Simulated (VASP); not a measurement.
# PtSO: single point with PBE

PtSO:

```
Pt S O
1.0
     3.37718    0.00000    0.00000
    -1.68859    2.92473    0.00000
     0.00000    0.00000    4.88325
Pt S O
1 1 1
Direct
  0.33333 0.66667 0.98600
  0.66667 0.33333 0.23140
  0.00000 0.00000 0.78260
```

```json
{"Program": "VASP 6.6.1", "Task": "single point", "Functional": "PBE", "Potentials or basis": "VASP PAW PBE potentials, release 64 (Pt, S, O)", "Cutoff": "600 eV", "k mesh": "9 × 9 × 6", "Occupations": "gaussian, width 0.02 eV", "Spin": "no spin polarisation"}
```

```yaml
Pressure: -0.3 GPa
Largest_force: 0.035 eV/Å
Band_gap_on_the_k_mesh: 0.93 eV (least direct gap 1.50 eV)
```

Forces in eV/Å, atoms in the order of the input:
```
Pt   0.000  0.000  0.035
S    0.000  0.000 -0.026
O    0.000  0.000 -0.009
```

Levels at points of the mesh, in eV from the valence-band top:
| k point | band 7 | band 8 | band 9 | band 10 | band 11 | band 12 | band 13 | band 14 | band 15 | band 16 |
| --- | --- | --- | --- | --- | --- | --- | --- | --- | --- | --- |
| (0.00, 0.00, 0.00) | -3.03 | -1.17 | -1.17 | -0.85 | -0.50 | 3.01 | 3.01 | 4.46 | 7.06 | 10.53 |
| (0.00, 0.00, 0.50) | -3.05 | -2.37 | -1.28 | -1.28 | -0.44 | 3.21 | 3.21 | 6.83 | 7.38 | 10.43 |

It took 72 s on 1 thread of Intel(R) Xeon(R) Processor (Emerald Rapids), on a shared host, peak memory 0.23 GiB.

Caveat: spin-orbit coupling is left out, which moves the levels of the heavy elements. A k mesh can miss the band edges.
